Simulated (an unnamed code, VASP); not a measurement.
## Two plane-wave programs on Pb

```
Pb
1.0
    -2.03545    2.03545    1.87262
     2.03545   -2.03545    1.87262
     2.03545    2.03545   -1.87262
Pb
1
Direct
  0.00000 0.00000 0.00000
```

Alike in both runs: task single point; functional PBEsol; k mesh 18 × 18 × 18; occupations gaussian, width 0.15 eV; no spin polarisation.

|  | VASP | unnamed code |
| --- | --- | --- |
| version | VASP 6.6.1 | unnamed code |
| potentials or method | VASP PAW PBE potentials, release 64 (Pb_d) | scalar-relativistic, plane waves, PAW |
| plane-wave cutoff (eV) | 520 | 420 |
| valence electrons in the cell | 14 | 14 |

The unnamed code gave:

| Item | Value |
| --- | --- |
| gap on the k mesh at the Fermi level (eV) | none |
| pressure (GPa) | -1.6 |
| traceless stress, the component that is largest in VASP (GPa) | -0.75 |

Question: Which values does VASP return?

Answer: gap on the k mesh at the Fermi level (eV): none; pressure (GPa): -1.6; traceless stress, the component that is largest in VASP (GPa): -0.76.

VASP's potentials were made for PBE, not for PBEsol. A gap of «none» marks a metal or a gap that the smearing closes.

Spin-orbit coupling is off throughout.
